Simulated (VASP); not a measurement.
Input of a VASP 6.6.1 run:

Contents of INCAR:

```
SYSTEM = TaS2
PREC = Accurate
ENCUT = 400
EDIFF = 1E-6
ISMEAR = 1
SIGMA = 0.1
LREAL = .False.
LASPH = .True.
NELM = 120
ALGO = Normal
ISIF = 2
LWAVE = .False.
LCHARG = .False.
GGA = B5
ALDAX = 1.0
AGGAX = 1.0
AGGAC = 1.0
ALDAC = 0.0
IVDW = 13
VDW_S6 = 1.0
VDW_S8 = 2.34076671
VDW_A1 = 0.44488865
VDW_A2 = 4.0933009
NBANDS = 18
GGA_COMPAT = .False.
```

KPOINTS

```
regular mesh
0
Gamma
  7 7 4
  0 0 0
```

POSCAR

```
TaS2
1.0
    3.3940840028      0.0000000000      0.0000000000
   -1.6970420014      2.9393629690      0.0000000000
    0.0000000000      0.0000000000      5.9371141064
Ta S
1 2
Direct
   -0.0005515710      0.0002745493      0.0015704600
    0.6705334648      0.3349280134      0.7445802659
    0.3325789400      0.6635226818      0.2465563191
```

Potentials or basis: VASP PAW PBE potentials, release 64 (Ta_pv, S).

Launch:

```console
$ cat potpaw_PBE.64/Ta_pv/POTCAR potpaw_PBE.64/S/POTCAR > POTCAR
$ mpirun -np 1 vasp_std > vasp.out
```

Task: What does it give for the pressure?

Result: 3.7 GPa.

Task: What does it give for the dispersion energy per atom?

Result: -0.610 eV.

Task: Predict the largest force.

Result: 1.172 eV/Å.

Stress tensor (GPa, compression positive):
```
 3.29 -0.08  0.18
-0.08  3.88  0.41
 0.18  0.41  3.88
```

Caveat: the PAW data sets were made with another functional, which shifts forces and pressure a little; pairwise dispersion overbinds metals, which lowers pressure and volume.

Cost: the BLYP+D4 single point behind this (3 atoms in its input) took 51 s of wall time on one MPI rank of Intel Xeon Platinum 8488C (Sapphire Rapids). The host was shared with other jobs, which can slow a run.
